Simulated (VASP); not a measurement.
# Ni3O (Pm-3m) in VASP: a series of runs, part 2 of 2

VASP 6.6.1. The steps go on from the part before.

## 3. Single point, PBE, collinear spin, ferromagnetic start

This run uses another cell than the first one, of 10.56 Å³/atom.

Contents of INCAR:

```
  PREC = Accurate
  ENCUT = 520
  EDIFF = 1E-7
  ISMEAR = 0
  SIGMA = 0.1
  LREAL = False
  LASPH = True
  NELM = 150
  ALGO = Normal
  ISIF = 2
  LWAVE = False
  LCHARG = False
  ISPIN = 2
  MAGMOM = 0.93 0.93 0.93 0.28
  LORBIT = 11
  LMAXMIX = 4
  GGA = PE
  NBANDS = 30
```

Contents of KPOINTS:

```
regular mesh
0
Gamma
  6 6 6
```

Contents of POSCAR:

```
Ni3O
1.0
    3.4828146068      0.0000000000      0.0000000000
    0.0000000000      3.4828146068      0.0000000000
    0.0000000000      0.0000000000      3.4828146068
Ni O
3 1
Direct
    0.0000000000      0.5000000000      0.5000000000
    0.5000000000      0.0000000000      0.5000000000
    0.5000000000      0.5000000000      0.0000000000
    0.0000000000      0.0000000000      0.0000000000
```

Potentials or basis: VASP PAW PBE potentials, release 64 (Ni, O).

The run is started by

```
$ cat potpaw_PBE.64/Ni/POTCAR potpaw_PBE.64/O/POTCAR > POTCAR
$ mpirun -np 1 vasp_std > vasp.out
```

It took 50 s on 1 thread of Intel Xeon 8481C, shared host; peak memory 0.19 GiB.

It converged, with:

| Quantity | Value |
| --- | --- |
| Free energy | -19.5810 eV |
| Pressure | -0.2 GPa |
| Net moment | 2.94 μB per cell |
| Site moments | Ni +0.89; O +0.29 μB |
| Valence electrons inside the program's atomic spheres | Ni 9.16; O 4.76 |

Levels at points of the mesh, in eV from the Fermi level:
Spin up:
```tsv
k point	band 16	band 17	band 18	band 19	band 20	band 21	band 22	band 23	band 24	band 25
(0.00, 0.00, 0.00)	-0.89	-0.52	-0.43	-0.43	-0.43	6.17	6.17	6.17	8.70	8.70
(0.50, 0.00, 0.00)	-1.05	-0.84	-0.74	-0.74	-0.43	1.22	7.23	7.23	9.17	12.03
(0.50, 0.50, 0.00)	-1.16	-0.76	-0.65	-0.65	-0.46	3.40	4.21	4.21	10.93	10.93
(0.50, 0.50, 0.50)	-1.22	-0.57	-0.57	-0.57	-0.31	5.14	5.14	5.14	6.37	6.37
```
Spin down:
| k point | band 14 | band 15 | band 16 | band 17 | band 18 | band 19 |
| --- | --- | --- | --- | --- | --- | --- |
| (0.00, 0.00, 0.00) | -0.56 | -0.12 | -0.12 | 0.48 | 0.71 | 0.71 |
| (0.50, 0.00, 0.00) | -0.89 | -0.80 | -0.39 | -0.03 | 0.19 | 0.19 |
| (0.50, 0.50, 0.00) | -0.77 | -0.32 | -0.26 | -0.16 | 0.24 | 0.24 |
| (0.50, 0.50, 0.50) | -0.81 | -0.34 | -0.23 | -0.23 | 0.51 | 0.51 |

## 4. Relaxation of cell and atoms, PBE, collinear spin, ferromagnetic start

Contents of INCAR:

```
SYSTEM = Ni3O
PREC = Accurate
ENCUT = 600
EDIFF = 1E-6
ISMEAR = 0
SIGMA = 0.1
LREAL = .False.
LASPH = .True.
NELM = 150
ALGO = Normal
ISIF = 3
LWAVE = .False.
LCHARG = .False.
ISPIN = 2
MAGMOM = 0.93 0.93 0.93 0.28
LORBIT = 11
LMAXMIX = 4
GGA = PE
IBRION = 2
NSW = 90
EDIFFG = -0.04
```

Contents of KPOINTS:

```
Automatic mesh
0
Gamma
  6 6 6
  0 0 0
```

Contents of POSCAR:

```
Ni3O
1.0
    3.2987345458      0.0000000000      0.0000000000
    0.0000000000      3.2987345458      0.0000000000
    0.0000000000      0.0000000000      3.2987345458
Ni O
3 1
Direct
    0.0000000000      0.5000000000      0.5000000000
    0.5000000000      0.0000000000      0.5000000000
    0.5000000000      0.5000000000      0.0000000000
    0.0000000000      0.0000000000      0.0000000000
```

The run is started by

```
$ cat potpaw_PBE.64/Ni/POTCAR potpaw_PBE.64/O/POTCAR > POTCAR
$ mpirun -np 1 vasp_std > vasp.out
```

It took 2.1 min on 1 thread of Intel Xeon 8481C, shared host; peak memory 0.19 GiB.

Results (log left out):

```yaml
Free_energy: -19.5750 eV
Relaxed_volume: 10.57 Å³/atom
Relaxed_cell: a = 3.483 Å, b = 3.483 Å, c = 3.483 Å, α = 90.00°, β = 90.00°, γ = 90.00°
Space_group_after_relaxing_to_0.1_Å: Pm-3m (No. 221)
Energy_gained_by_relaxing: 163.7 meV/atom
Ionic_steps: 3
Pressure_after_relaxing: -0.3 GPa
Net_moment: -2.94 μB per cell
Site_moments: Ni -0.89; O -0.29 μB
Valence_electrons_inside_the_program's_atomic_spheres: Ni 9.16; O 4.76
```

The path:
```tsv
step	energy change (eV)	largest force (eV/Å)	pressure (GPa)	volume (Å³)
1	0.0000	0.0000	38.72	35.90
2	-0.2953	0.0000	-16.30	48.38
3	-0.6549	0.0000	-0.30	42.27
```

Final structure:
```xyz
4
Lattice="3.4835 0.0000 0.0000 0.0000 3.4835 0.0000 0.0000 0.0000 3.4835" Properties=species:S:1:pos:R:3 pbc="T T T"
Ni    0.0000    1.7417    1.7417
Ni    1.7417    0.0000    1.7417
Ni    1.7417    1.7417    0.0000
O     0.0000    0.0000    0.0000
```

Levels at points of the mesh, in eV from the Fermi level:
Spin up:
```csv
k point,band 12,band 13,band 14,band 15,band 16,band 17,band 18,band 19,band 20,band 21
"(0.00, 0.00, 0.00)",-0.56,-0.56,-0.56,-0.12,-0.12,0.48,0.71,0.71,0.71,6.30
"(0.50, 0.00, 0.00)",-0.92,-0.92,-0.89,-0.80,-0.39,-0.03,0.19,0.19,0.71,1.78
"(0.50, 0.50, 0.00)",-0.94,-0.89,-0.77,-0.32,-0.26,-0.16,0.24,0.24,0.43,3.49
"(0.50, 0.50, 0.50)",-0.81,-0.81,-0.81,-0.34,-0.23,-0.23,0.51,0.51,0.51,5.67
```
Spin down:
```
           k point  band 17  band 18  band 19  band 20  band 21  band 22  band 23  band 24
(0.00, 0.00, 0.00)    -0.52    -0.43    -0.43    -0.43     6.17     6.17     6.17     8.70
(0.50, 0.00, 0.00)    -0.84    -0.75    -0.75    -0.43     1.22     7.23     7.23     9.17
(0.50, 0.50, 0.00)    -0.76    -0.65    -0.65    -0.46     3.40     4.21     4.21    10.92
(0.50, 0.50, 0.50)    -0.57    -0.57    -0.57    -0.31     5.13     5.13     5.13     6.36
```

Caveat: the volume moved by over 15 % at a fixed basis, so the end points are rough. With open d or f shells a metallic result of PBE can be an artefact of self-interaction; +U or a hybrid may open a gap.

## 5. Single point, PBE, collinear spin, ferromagnetic start

This run uses another cell than the first one, of 10.57 Å³/atom.

Contents of INCAR:

```
  ALGO = Normal
  EDIFF = 1E-7
  ENCUT = 520
  GGA = PE
  ISIF = 2
  ISMEAR = 0
  ISPIN = 2
  LASPH = True
  LCHARG = False
  LMAXMIX = 4
  LORBIT = 11
  LREAL = False
  LWAVE = False
  MAGMOM = 1.03 1.03 1.03 0.35
  NBANDS = 30
  NELM = 150
  PREC = Accurate
  SIGMA = 0.1
```

Contents of KPOINTS:

```
k-points
0
Gamma
  14 14 14
```

Contents of POSCAR:

```
Ni3O
1.0
    3.4840909002      0.0000000000      0.0000000000
    0.0000000000      3.4840909002      0.0000000000
    0.0000000000      0.0000000000      3.4840909002
Ni O
3 1
Direct
    0.0000000000      0.5000000000      0.5000000000
    0.5000000000      0.0000000000      0.5000000000
    0.5000000000      0.5000000000      0.0000000000
    0.0000000000      0.0000000000      0.0000000000
```

Potentials or basis: VASP PAW PBE potentials, release 64 (Ni, O).

The run is started by

```
$ cat potpaw_PBE.64/Ni/POTCAR potpaw_PBE.64/O/POTCAR > POTCAR
$ mpirun -np 1 vasp_std > vasp.out
```

OUTCAR:

```text
EDIFF = 1E-7
   ENCUT = 520
   GGA = PE
   ISIF = 2
   ISMEAR = 0
   ISPIN = 2
   LASPH = True
   LORBIT = 11
   LREAL = False
   NELM = 150
   PREC = Accurate

 ion  position               nearest neighbor table
   1  0.000  0.500  0.500-   2 2.46   3 2.46   4 2.46   3 2.46   4 2.46   2 2.46   4 2.46   4 2.46
                             2 2.46   3 2.46   3 2.46   2 2.46
   2  0.500  0.000  0.500-   1 2.46   3 2.46   4 2.46   3 2.46   4 2.46   1 2.46   3 2.46   3 2.46
                             1 2.46   4 2.46   4 2.46   1 2.46
   3  0.500  0.500  0.000-   1 2.46   2 2.46   4 2.46   1 2.46   2 2.46   2 2.46   4 2.46   2 2.46
                             1 2.46   4 2.46   1 2.46   4 2.46
   4  0.000  0.000  0.000-   1 2.46   2 2.46   3 2.46   1 2.46   2 2.46   1 2.46   3 2.46   1 2.46
                             2 2.46   3 2.46   2 2.46   3 2.46

  LATTYP: Found a simple cubic cell.
 ALAT       =     3.4840909002

  Lattice vectors:
[... 1798 lines left out ...]

  FORCE on cell =-STRESS in cart. coord.  units (eV):
  Direction    XX          YY          ZZ          XY          YZ          ZX
  --------------------------------------------------------------------------------------
  -------------------------------------------------------------------------------------
  Total       -0.0876807     -0.0876807     -0.0876807     -0.0000000     -0.0000000      0.0000000
  in kB       -3.3215918     -3.3215918     -3.3215918     -0.0000000     -0.0000000      0.0000000
  external PRESSURE =      -3.3215918 kB  Pullay stress =       0.0000000 kB

 VOLUME and BASIS-vectors are now :
 -----------------------------------------------------------------------------
  energy-cutoff  :      520.00
  volume of cell :       42.29
      direct lattice vectors                 reciprocal lattice vectors
     3.484090900  0.000000000  0.000000000     0.287018918  0.000000000  0.000000000
     0.000000000  3.484090900  0.000000000     0.000000000  0.287018918  0.000000000
     0.000000000  0.000000000  3.484090900     0.000000000  0.000000000  0.287018918

 POSITION                                       TOTAL-FORCE (eV/Angst)
 -----------------------------------------------------------------------------------
      0.00000      1.74205      1.74205         0.000000      0.000000      0.000000
      1.74205      0.00000      1.74205         0.000000      0.000000      0.000000
      1.74205      1.74205      0.00000         0.000000      0.000000      0.000000
      0.00000      0.00000      0.00000         0.000000      0.000000      0.000000
 -----------------------------------------------------------------------------------
    total drift:                                0.000000      0.000000      0.000000

  FREE ENERGIE OF THE ION-ELECTRON SYSTEM (eV)
  ---------------------------------------------------
  free  energy   TOTEN  =       -19.5824290031 eV

  energy  without entropy=      -19.5510108946  energy(sigma->0) =      -19.56671995

 total charge

# of ion       s       p       d       tot
------------------------------------------
    1        0.437   0.382   8.341   9.160
    2        0.437   0.382   8.341   9.160
    3        0.437   0.382   8.341   9.160
    4        1.631   3.128   0.000   4.759
--------------------------------------------------
tot          2.941   4.274  25.023  32.238

 magnetization (x)

# of ion       s       p       d       tot
------------------------------------------
    1       -0.007  -0.011   0.923   0.905
    2       -0.007  -0.011   0.923   0.905
    3       -0.007  -0.011   0.923   0.905
    4        0.001   0.299   0.000   0.300
--------------------------------------------------
tot         -0.019   0.265   2.770   3.017
```

stdout:

```text
POSCAR found type information on POSCAR NiO
 POSCAR found :  2 types and       4 ions
 scaLAPACK will be used
 LDA part: xc-table for (Slater+PW92), standard interpolation
 POSCAR, INCAR and KPOINTS ok, starting setup
 FFT: planning ... GRIDC
 FFT: planning ... GRID_SOFT
 FFT: planning ... GRID
 WAVECAR not read
 entering main loop
```

Wall time 4.4 min (1 thread of Intel Xeon 8481C, shared host); peak memory 0.33 GiB.

What came out:

- Free energy: -19.5824 eV
- Pressure: -0.3 GPa
- Net moment: 3.02 μB per cell
- Site moments: Ni +0.91; O +0.30 μB
- Valence electrons inside the program's atomic spheres: Ni 9.16; O 4.76

With open d or f shells a metallic result of PBE can be an artefact of self-interaction; +U or a hybrid may open a gap.

## 6. Summary

```csv
task,cell,k mesh,cutoff (eV),gap on the mesh (eV),pressure (GPa),moment (μB)
single point,"a = 3.299 Å, 4 atoms",6 × 6 × 6,520,none,38.9,2.66
single point,"a = 3.483 Å, 4 atoms",6 × 6 × 6,520,none,-0.2,2.94
relaxation of cell and atoms,"relaxed from a = 3.299 Å, 4 atoms",6 × 6 × 6,600,none,-0.3,2.94
single point,"a = 3.484 Å, 4 atoms",14 × 14 × 14,520,none,-0.3,3.02
```

Alike in all rows: level PBE; potentials or basis VASP PAW PBE potentials, release 64 (Ni, O); spin collinear, ferromagnetic start; smearing gaussian 0.1 eV.

Caveats: the cell stands under pressure (at least some runs); the volume moved by over 15 % at a fixed basis, so the end points are rough (at least some runs).

Absolute energies hang on the potentials; compare differences alone.
